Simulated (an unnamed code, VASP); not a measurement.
# C: VASP beside the unnamed code

```
CELL_PARAMETERS angstrom
2.51282 0.00000 0.00000
0.00000 2.51282 0.00000
0.00000 0.00000 21.99575
ATOMIC_POSITIONS crystal
C 0.00000 0.00000 0.32184
C 0.00000 0.50000 0.35744
C 0.50000 0.50000 0.39940
C 0.50000 0.00000 0.43926
C 0.00000 0.00000 0.47987
C 0.00000 0.50000 0.52013
C 0.50000 0.50000 0.56074
C 0.50000 0.00000 0.60060
C 0.00000 0.00000 0.64256
C 0.00000 0.50000 0.67816
```

Alike in both runs: functional PBEsol; k mesh 10 × 10 × 1; occupations gaussian, width 0.03 eV; no spin polarisation.

The unnamed code relaxed the structure, and its values are those at the end. VASP's run is a single point on that final structure, the one shown.

|  | VASP | unnamed code |
| --- | --- | --- |
| version | VASP 6.6.1 | unnamed code |
| potentials or method | VASP PAW PBE potentials, release 64 (C) | scalar-relativistic, plane waves, PAW |
| plane-wave cutoff (eV) | 520 | 420 |
| valence electrons in the cell | 40 | 40 |

```tsv
	VASP	unnamed code	unnamed code less VASP
gap on the k mesh at the Fermi level (eV)	none	none	-
rms of the force components (eV/Å)	0.018	0.001	-0.0174
```

VASP's potentials were made for PBE, not for PBEsol, and the unnamed code warns of the same on its side. A gap of «none» marks a metal or a gap that the smearing closes. With one functional, cell and mesh, what is left measures potentials, basis and numerics. The unnamed code's warnings: xc potential rough in thin density.

Cost of the runs:

|  | VASP | unnamed code |
| --- | --- | --- |
| wall time | not given | 16 s |
| run on | 1 core | 2 threads |
| processor | Intel Xeon 8259CL | AMD EPYC 9R45 (Zen 5) |
| launch command | `mpirun -np 1 vasp_std > vasp.out` | `dft run input.yaml --threads 2 --pin off --max-ram 5120MiB --backend cpu --events-out ev --progress --plain --runs-dir out` |

Each run was timed once on a host shared with other jobs, which can slow it. The unnamed code's time covers its whole relaxation, of 6 steps. The unnamed code was a development build.
